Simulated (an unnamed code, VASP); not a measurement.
## BeH2 in VASP and in the unnamed code

File INCAR:

```
PREC = Accurate ; ENCUT = 600
EDIFF = 1E-7 ; ISMEAR = 0
SIGMA = 0.02 ; LREAL = False
LASPH = True ; NELM = 120
ALGO = Normal ; ISIF = 3
LWAVE = False ; LCHARG = False
GGA = PE ; IBRION = 2
NSW = 100 ; EDIFFG = -0.01
GGA_COMPAT = False ; NELMIN = 4
```

The input KPOINTS:

```
regular mesh
0
Gamma
  6 4 6
```

The input POSCAR:

```
BeH2
1.0
    4.2293460549      0.0000000000      0.0000000000
    0.0000000000      5.2836389575      0.0000000000
   -0.0064357251      0.0000000000      4.5956221378
Be H
4 8
Direct
    0.1444583428      0.1202581652      0.7574313648
    0.5000000000      0.8192986071      0.0000000000
    0.8555416572      0.1202581652      0.2425686352
    0.0000000000      0.5127278473      0.0000000000
    0.4402671951      0.9858273957      0.7534497662
    0.0000000000      0.0108827475      0.0000000000
    0.0000000000      0.0212106617      0.5000000000
    0.1628756521      0.3892090240      0.7589392038
    0.5597328049      0.9858273957      0.2465502338
    0.2562339957      0.6559298682      0.1298648446
    0.7437660043      0.6559298682      0.8701351554
    0.8371243479      0.3892090240      0.2410607962
```

Input for the unnamed code:

```yaml
crystal:
  lattice:
    - [4.2293460549, 0.0, 0.0]
    - [0.0, 5.2836389575, 0.0]
    - [-0.0064357251, 0.0, 4.5956221378]
  atoms:
    - { symbol: Be, position: [0.1444583428, 0.1202581652, 0.7574313648] }
    - { symbol: Be, position: [0.5, 0.8192986071, 0.0] }
    - { symbol: Be, position: [0.8555416572, 0.1202581652, 0.2425686352] }
    - { symbol: Be, position: [0.0, 0.5127278473, 0.0] }
    - { symbol: H, position: [0.4402671951, 0.9858273957, 0.7534497662] }
    - { symbol: H, position: [0.0, 0.0108827475, 0.0] }
    - { symbol: H, position: [0.0, 0.0212106617, 0.5] }
    - { symbol: H, position: [0.1628756521, 0.389209024, 0.7589392038] }
    - { symbol: H, position: [0.5597328049, 0.9858273957, 0.2465502338] }
    - { symbol: H, position: [0.2562339957, 0.6559298682, 0.1298648446] }
    - { symbol: H, position: [0.7437660043, 0.6559298682, 0.8701351554] }
    - { symbol: H, position: [0.8371243479, 0.389209024, 0.2410607962] }
basis:
  ecutwfc: 420
kpoints:
  mp_grid: { grid: [6, 4, 6] }
hamiltonian:
  xc: pbe
scf:
  occupations: { method: gaussian, width: 0.02 }
output:
  forces: true
  stress: true
  eigenvalues: true
relax:
  adjacent_minimum: "off"
  f_tol: 0.01
  max_steps: 80
  cell: { stress_tol: 0.05 }
```

Alike in both runs: task relaxation of cell and atoms; functional PBE; k mesh 6 × 4 × 6; occupations gaussian, width 0.02 eV; no spin polarisation.

|  | VASP | unnamed code |
| --- | --- | --- |
| version | VASP 6.6.1 | unnamed code |
| potentials or method | VASP PAW PBE potentials, release 64 (Be, H), cutoff 600 eV | scalar-relativistic, plane waves, PAW |
| valence electrons in the cell | 16 | 16 |

```tsv
	VASP	unnamed code	unnamed code less VASP
gap on the k mesh at the Fermi level, each at its own relaxed structure (eV)	4.19	4.20	+0.005
relaxed volume (Å³/atom)	8.56	8.56	-0.002
relaxed cell length with the largest relative difference (Å)	4.230	4.232	+0.0014
```

How long it took:

|  | VASP | unnamed code |
| --- | --- | --- |
| wall time | not given | 28 s |
| run on | 1 core | 1 thread |
| processor | Intel Xeon Platinum 8559C (Emerald Rapids) | Arm Neoverse V2 |
| launch command | `mpirun -np 1 vasp_std > vasp.out` | `dft run input.yaml --threads 1 --pin off --max-ram 2560MiB --backend cpu --events-out ev --progress --plain --runs-dir out` |

Each run was timed once on a host shared with other jobs, which can slow it. The unnamed code's time covers its whole relaxation, of 3 steps. The unnamed code was a development build. These times show the scale of the cost.
